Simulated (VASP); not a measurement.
# B3As5: single point with PBE

Crystal: B3As5.

```
B As
1.0
     4.53618    0.00000    0.00000
     0.00000    3.22463    0.00000
     0.00000    0.00000    8.85132
B As
3 5
Cartesian
  0.0000 1.6123 7.4544
  0.0000 1.6123 1.3969
  2.2681 1.6123 4.4257
  0.0000 0.0000 4.4257
  0.0000 0.0000 0.0000
  2.2681 1.6123 0.0000
  2.2681 0.0000 5.9155
  2.2681 0.0000 2.9358
```

The cell was generated, and may not be a known phase.

| Item | Value |
| --- | --- |
| Program | VASP 6.6.1 |
| Task | single point |
| Functional | PBE |
| Potentials or basis | VASP PAW PBE potentials, release 64 (B, As) |
| Cutoff | 500 eV |
| k mesh | 4 × 4 × 2 |
| Occupations | gaussian, width 0.2 eV |
| Spin | no spin polarisation |
| Dipole correction | no |
| Further INCAR settings | ALGO = Normal; EDIFF = 1e-06; NBANDS = 27 |

```json
{
 "Pressure": "0.4 GPa",
 "Largest force": "0.081 eV/Å",
 "Band gap on the k mesh": "zero (bands 17 and 18 overlap by 2.60 eV)"
}
```

Forces in eV/Å, atoms in the order of the input:
```
B    0.000  0.000 -0.081
B    0.000  0.000  0.081
B    0.000  0.000  0.000
As   0.000  0.000  0.000
As   0.000  0.000  0.000
As   0.000  0.000  0.000
As   0.000  0.000  0.039
As   0.000  0.000 -0.039
```

Stress tensor (GPa, compression positive):
```
0.38 0.00 0.00
0.00 0.39 0.00
0.00 0.00 0.29
```

Levels at points of the mesh, in eV from the Fermi level:
```tsv
k point	band 12	band 13	band 14	band 15	band 16	band 17	band 18	band 19	band 20	band 21
(0.00, 0.00, 0.00)	-2.54	-2.45	-1.46	-1.23	0.93	1.01	1.18	1.28	1.67	2.21
(0.50, 0.00, 0.00)	-2.14	-0.24	0.19	0.26	0.60	0.83	1.34	1.81	1.90	1.94
(0.00, 0.50, 0.00)	-4.03	-3.84	-2.38	-2.14	-2.00	-1.61	-0.69	-0.62	-0.56	0.53
(0.50, 0.50, 0.00)	-4.80	-3.59	-2.82	-2.19	-0.82	0.03	0.09	0.41	1.22	2.43
(0.00, 0.00, 0.50)	-2.57	-1.77	-1.75	-0.84	-0.66	0.36	0.87	1.85	1.88	1.96
(0.50, 0.00, 0.50)	-1.60	-1.11	-0.82	-0.10	0.24	0.81	0.93	1.09	1.60	2.29
(0.00, 0.50, 0.50)	-3.84	-2.95	-2.84	-2.29	-2.06	-0.81	-0.78	-0.27	-0.11	0.66
(0.50, 0.50, 0.50)	-4.41	-4.20	-3.61	-2.97	-1.53	1.17	1.17	1.83	2.15	2.38
```

Wall time 87 s on 1 thread of Intel Xeon 8259CL, with other jobs on the host, peak memory 0.24 GiB.

Caveat: the k points lie up to 0.49 Å⁻¹ apart, too coarse for converged energies and pressures of a metal.
